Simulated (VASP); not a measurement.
Wanted: the native input for a VASP 6.6.1 run.

| Item | Value |
| --- | --- |
| Task | single point |
| Functional | PBE |
| Potentials or basis | VASP PAW PBE potentials, release 64 (Li_sv, Si, N) |
| Cutoff | 520 eV |
| k mesh | 6 × 6 × 6 |
| Occupations | gaussian, width 0.1 eV |
| Spin | no spin polarisation |
| Dipole correction | no |
| Further INCAR settings | ALGO = Normal; EDIFF = 1e-06; NBANDS = 22 |

The structure of LiSi3N2 lies in POSCAR:

```
LiSi3N2
1.0
    2.4962372200      1.4412032300      3.9494063000
   -2.4962372200      1.4412032300      3.9494063000
    0.0000000000     -2.8824064600      3.9494063000
Li Si N
1 3 2
Direct
    0.0000000000      0.0000000000      0.0000000000
    0.0000000000      0.5000000000      0.0000000000
    0.5000000000      0.0000000000      0.0000000000
    0.0000000000      0.0000000000      0.5000000000
    0.6256905800      0.6256905800      0.6256905800
    0.3743094200      0.3743094200      0.3743094200
```

The cell was generated, and may not be a known phase.

These files were run (other wordings do the same):

INCAR

```
SYSTEM = LiSi3N2
PREC = Accurate
ENCUT = 520
EDIFF = 1E-6
ISMEAR = 0
SIGMA = 0.1
LREAL = .FALSE.
LASPH = .TRUE.
NELM = 60
ALGO = Normal
ISIF = 2
LWAVE = .FALSE.
LCHARG = .TRUE.
GGA = PE
LELF = .TRUE.
LVHAR = .TRUE.
NBANDS = 22
```

KPOINTS

```
regular mesh
0
G
  6 6 6
  0 0 0
```

Potentials or basis: VASP PAW PBE potentials, release 64 (Li_sv, Si, N).

The run is started by

```console
$ cat potpaw_PBE.64/Li_sv/POTCAR potpaw_PBE.64/Si/POTCAR potpaw_PBE.64/N/POTCAR > POTCAR
$ mpirun -np 1 vasp_std > vasp.out
```

Results of the run:

* Largest force: 0.348 eV/Å
* Band gap on the k mesh: zero (an odd number of electrons rules out a gap without spin polarisation)

Caveat: an odd number of electrons without spin polarisation forces a metal; a magnetic or distorted state may lie lower.

Run time: 2.5 min on 1 thread of Oxide Virtual Turin-like Processor, with other jobs on the host, peak memory 0.19 GiB.
